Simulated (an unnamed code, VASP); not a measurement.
**Two plane-wave programs on Ir**

```
Ir
1.0
    -2.40866    2.40866    1.37069
     2.40866   -2.40866    1.37069
     2.40866    2.40866   -1.37069
Ir
2
Direct
  0.00000 0.00000 0.00000
  0.75000 0.25000 0.50000
```

Alike in both runs: functional r2SCAN; k mesh 24 × 24 × 24; occupations gaussian, width 0.1 eV; no spin polarisation.

The unnamed code relaxed the structure, and its values are those at the end. VASP's run is a single point on that final structure, the one shown.

|  | VASP | unnamed code |
| --- | --- | --- |
| version | VASP 6.6.1 | unnamed code |
| potentials or method | VASP PAW PBE potentials, release 64 (Ir) | scalar-relativistic, plane waves, PAW |
| plane-wave cutoff (eV) | 550 | 500 |
| valence electrons in the cell | 18 | 34 |

|  | VASP | unnamed code | unnamed code less VASP |
| --- | --- | --- | --- |
| gap on the k mesh at the Fermi level (eV) | none | none | - |
| pressure (GPa) | 1.8 | 0.0 | -1.83 |

VASP's potentials were made for PBE, not for r2SCAN. A gap of «none» marks a metal or a gap that the smearing closes. VASP's potentials hold 18 valence electrons a cell and the unnamed code's 34, so a difference there can come from the potentials and not from the codes.

Spin-orbit coupling is off throughout.
